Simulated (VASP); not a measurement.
# CuO2 (fluorite type) (Fm-3m) in VASP: further runs, part 2 of 3

VASP 6.6.1. The steps go on from the part before.

**3. Single point, r2SCAN**

File POSCAR:

```
CuO2
1.0
    0.0000000000      2.3758435629      2.3758435629
    2.3758435629      0.0000000000      2.3758435629
    2.3758435629      2.3758435629      0.0000000000
Cu O
1 2
Direct
    0.0000000000      0.0000000000      0.0000000000
    0.2500000000      0.2500000000      0.2500000000
    0.7500000000      0.7500000000      0.7500000000
```

File INCAR.step1:

```
ALGO     = Normal         # electronic algorithm
EDIFF    = 1E-4           # SCF threshold, eV
ENCUT    = 520            # plane-wave cutoff, eV
GGA      = PE             # functional
ISMEAR   = -1             # smearing method
LASPH    = T              # aspherical terms in the spheres
LCHARG   = F              # write CHGCAR
LREAL    = F              # projectors in reciprocal space
LWAVE    = T              # write WAVECAR
NBANDS   = 18             # bands
NELM     = 100            # most SCF steps
PREC     = Accurate       # precision mode
SIGMA    = 0.1            # smearing width, eV
```

File INCAR.step2:

```
ALGO     = Normal         # electronic algorithm
EDIFF    = 1E-6           # SCF threshold, eV
ENCUT    = 520            # plane-wave cutoff, eV
ISIF     = 2              # what is computed and relaxed
ISMEAR   = -1             # smearing method
ISTART   = 1            
LASPH    = T              # aspherical terms in the spheres
LCHARG   = T              # write CHGCAR
LELF     = T              # ELF
LMIXTAU  = T            
LREAL    = F              # projectors in reciprocal space
LVHAR    = T            
LWAVE    = F              # write WAVECAR
METAGGA  = R2SCAN         # meta-GGA
NBANDS   = 18             # bands
NELM     = 100            # most SCF steps
PREC     = Accurate       # precision mode
SIGMA    = 0.1            # smearing width, eV
```

File KPOINTS:

```
k-points
0
Gamma
  12 12 12
```

Potentials or basis: VASP PAW PBE potentials, release 64 (Cu, O).

The run is started by

```console
> cat potpaw_PBE.64/Cu/POTCAR potpaw_PBE.64/O/POTCAR > POTCAR
> cp INCAR.step1 INCAR
> mpirun -np 1 vasp_std > vasp.out
> cp INCAR.step2 INCAR
> mpirun -np 1 vasp_std > vasp.out
```

OUTCAR:

```text
EDIFF = 1E-6
   ENCUT = 520
   ISIF = 2
   ISMEAR = -1
   ISTART = 1
   LASPH = T
   LREAL = F
   METAGGA = R2SCAN
   NELM = 100
   PREC = Accurate

 ion  position               nearest neighbor table
   1  0.000  0.000  0.000-   3 2.06   3 2.06   3 2.06   2 2.06   3 2.06   2 2.06   2 2.06   2 2.06

   2  0.250  0.250  0.250-   1 2.06   1 2.06   1 2.06   1 2.06
   3  0.750  0.750  0.750-   1 2.06   1 2.06   1 2.06   1 2.06

  LATTYP: Found a face centered cubic cell.
 ALAT       =     4.7516871258

  Lattice vectors:

 A1 = (   0.0000000000,   2.3758435629,   2.3758435629)
 A2 = (   2.3758435629,   0.0000000000,   2.3758435629)
 A3 = (   2.3758435629,   2.3758435629,   0.0000000000)

Analysis of symmetry for initial positions (statically):
=====================================================================
 Subroutine PRICEL returns:
 Original cell was already a primitive cell.

 Routine SETGRP: Setting up the symmetry group for a
 face centered cubic supercell.

 Subroutine GETGRP returns: Found 48 space group operations
 (whereof 48 operations were pure point group operations)
[... 163 lines left out ...]

  energy without entropy =      -22.03836847  energy(sigma->0) =      -22.13568620

 E-fermi :   4.5209     XC(G=0): -12.9330

 val. band max:        4.5161941484   @ k =   0.5000   0.2500   0.0833
 cond. band min:       4.5243001870   @ k =   0.4167   0.1667   0.0000
 fundamental gap:      0.0081060386
 Fermi energy:         4.5209039539

 k-point     1 :       0.0000    0.0000    0.0000
  band No.  band energies     occupation
      1     -16.7306      2.00000
      2     -12.4259      2.00000
      3      -1.7587      2.00000
      4      -1.7586      2.00000
      5      -1.7586      2.00000
      6       1.2974      2.00000
[... 481 lines left out ...]
      5      -0.6666      2.00000
      6       0.6120      2.00000
[... 10 lines left out ...]
     17      21.9326      0.00000
     18      22.8168      0.00000

 [... further k-points ...]

------------------------ aborting loop because EDIFF is reached ----------------------------------------

  FORCE on cell =-STRESS in cart. coord.  units (eV):
  Direction    XX          YY          ZZ          XY          YZ          ZX
  --------------------------------------------------------------------------------------
  -------------------------------------------------------------------------------------
  Total        0.5795973      0.5795973      0.5795973     -0.0000000      0.0000000     -0.0000000
  in kB       34.6221009     34.6221009     34.6221009     -0.0000000      0.0000000     -0.0000000
  external PRESSURE =      34.6221009 kB  Pullay stress =       0.0000000 kB

 VOLUME and BASIS-vectors are now :
 -----------------------------------------------------------------------------
  energy-cutoff  :      520.00
  volume of cell :       26.82
      direct lattice vectors                 reciprocal lattice vectors
     0.000000000  2.375843563  2.375843563    -0.210451567  0.210451567  0.210451567
     2.375843563  0.000000000  2.375843563     0.210451567 -0.210451567  0.210451567
     2.375843563  2.375843563  0.000000000     0.210451567  0.210451567 -0.210451567

 POSITION                                       TOTAL-FORCE (eV/Angst)
 -----------------------------------------------------------------------------------
      0.00000      0.00000      0.00000         0.000000     -0.000000     -0.000000
      1.18792      1.18792      1.18792        -0.000000      0.000000      0.000000
      3.56377      3.56377      3.56377         0.000000      0.000000     -0.000000
 -----------------------------------------------------------------------------------
    total drift:                               -0.000000     -0.000000      0.000000

  FREE ENERGIE OF THE ION-ELECTRON SYSTEM (eV)
  ---------------------------------------------------
  free  energy   TOTEN  =       -22.2330039253 eV

  energy  without entropy=      -22.0383684650  energy(sigma->0) =      -22.13568620
```

OSZICAR.step1:

```text
N       E                     dE             d eps       ncg     rms          rms(c)
DAV:   1     0.170927641620E+03    0.17093E+03   -0.12244E+04  2784   0.186E+03
DAV:   2    -0.681349488317E+01   -0.17774E+03   -0.16765E+03  2782   0.365E+02
DAV:   3    -0.215302150558E+02   -0.14717E+02   -0.14289E+02  3056   0.112E+02
DAV:   4    -0.218242514041E+02   -0.29404E+00   -0.29309E+00  3284   0.156E+01
DAV:   5    -0.218288197278E+02   -0.45683E-02   -0.45669E-02  3152   0.187E+00    0.244E+01
DAV:   6    -0.301602627256E+02   -0.83314E+01   -0.68110E+01  3196   0.267E+02    0.226E+01
DAV:   7    -0.142741610036E+02    0.15886E+02   -0.22167E+01  2878   0.149E+02    0.101E+01
DAV:   8    -0.139551585820E+02    0.31900E+00   -0.10776E+01  2978   0.115E+02    0.103E+01
DAV:   9    -0.134429341304E+02    0.51222E+00   -0.11138E+00  3914   0.184E+01    0.704E+00
DAV:  10    -0.134518154709E+02   -0.88813E-02   -0.33758E+00  2986   0.646E+01    0.630E+00
DAV:  11    -0.129935600432E+02    0.45826E+00   -0.11592E+00  3280   0.374E+01    0.234E-01
DAV:  12    -0.130176099343E+02   -0.24050E-01   -0.10385E-01  3638   0.876E+00    0.165E+00
DAV:  13    -0.130023027848E+02    0.15307E-01   -0.13801E-02  3912   0.317E+00    0.989E-01
DAV:  14    -0.129957793740E+02    0.65234E-02   -0.59859E-03  3460   0.224E+00    0.490E-01
DAV:  15    -0.129940050369E+02    0.17743E-02   -0.27206E-03  3768   0.140E+00    0.194E-01
DAV:  16    -0.129937131249E+02    0.29191E-03   -0.40678E-04  2216   0.540E-01    0.919E-02
DAV:  17    -0.129936369746E+02    0.76150E-04   -0.10352E-04  1346   0.304E-01
   1 F= -.12993637E+02 E0= -.12894916E+02  d E =-.197442E+00
```

Run time: 89 s. Hardware: 1 thread of Intel Xeon 6975P-C (Granite Rapids), shared host; peak memory 0.18 GiB.

Results:

```yaml
Free_energy: -22.2330 eV
Pressure: 3.5 GPa
Band_gap_on_the_k_mesh: zero (an odd number of electrons rules out a gap without spin polarisation)
```

Caveat: the cell stands under pressure; the PAW data sets were made with another functional, which shifts forces and pressure a little; an odd number of electrons without spin polarisation forces a metal; a magnetic or distorted state may lie lower; semilocal functionals often make such compounds metallic where correlation or magnetic order opens a gap, which also shifts bond lengths.

**4. Single point, r2SCAN**

This run uses another cell than the first one, of 9.22 Å³/atom.

File POSCAR:

```
CuO2
1.0
    0.0000000000      2.4005937145      2.4005937145
    2.4005937145      0.0000000000      2.4005937145
    2.4005937145      2.4005937145      0.0000000000
Cu O
1 2
Direct
    0.0000000000      0.0000000000      0.0000000000
    0.2500000000      0.2500000000      0.2500000000
    0.7500000000      0.7500000000      0.7500000000
```

File INCAR.step1:

```
ALGO = Normal
EDIFF = 1E-4
ENCUT = 520
GGA = PE
ISMEAR = -1
LASPH = T
LCHARG = F
LREAL = F
LWAVE = T
NBANDS = 18
NELM = 100
PREC = Accurate
SIGMA = 0.1
```

File INCAR.step2:

```
ALGO = Normal
EDIFF = 1E-6
ENCUT = 520
ISIF = 2
ISMEAR = -1
ISTART = 1
LASPH = T
LCHARG = T
LELF = T
LMIXTAU = T
LREAL = F
LVHAR = T
LWAVE = F
METAGGA = R2SCAN
NBANDS = 18
NELM = 100
PREC = Accurate
SIGMA = 0.1
```

KPOINTS is that of step 3.

The run is started by

```console
> cat potpaw_PBE.64/Cu/POTCAR potpaw_PBE.64/O/POTCAR > POTCAR
> cp INCAR.step1 INCAR
> mpirun -np 1 vasp_std > vasp.out
> cp INCAR.step2 INCAR
> mpirun -np 1 vasp_std > vasp.out
```

Run time: 83 s. Hardware: 1 thread of Intel Xeon 6975P-C (Granite Rapids), shared host; peak memory 0.18 GiB.

It converged, with:

```
Free energy            : -22.2362 eV
Pressure               : -2.6 GPa
Band gap on the k mesh : zero (an odd number of electrons rules out a gap without spin polarisation)
```

Levels at points of the mesh, in eV from the Fermi level:
```tsv
k point	band 7	band 8	band 9	band 10	band 11	band 12	band 13	band 14	band 15	band 16
(0.00, 0.00, 0.00)	-3.10	-1.08	-1.08	-1.08	-0.08	-0.08	-0.08	6.57	12.77	12.77
(0.50, 0.00, 0.00)	-3.01	-3.01	-2.99	-2.99	-2.25	0.04	0.04	10.78	11.54	16.79
(0.50, 0.50, 0.00)	-3.73	-2.94	-2.65	-2.37	0.05	0.69	0.69	9.34	13.13	13.54
```

Caveat: the PAW data sets were made with another functional, which shifts forces and pressure a little; an odd number of electrons without spin polarisation forces a metal; a magnetic or distorted state may lie lower; semilocal functionals often make such compounds metallic where correlation or magnetic order opens a gap, which also shifts bond lengths.

(Part 2 of 3 ends here.)
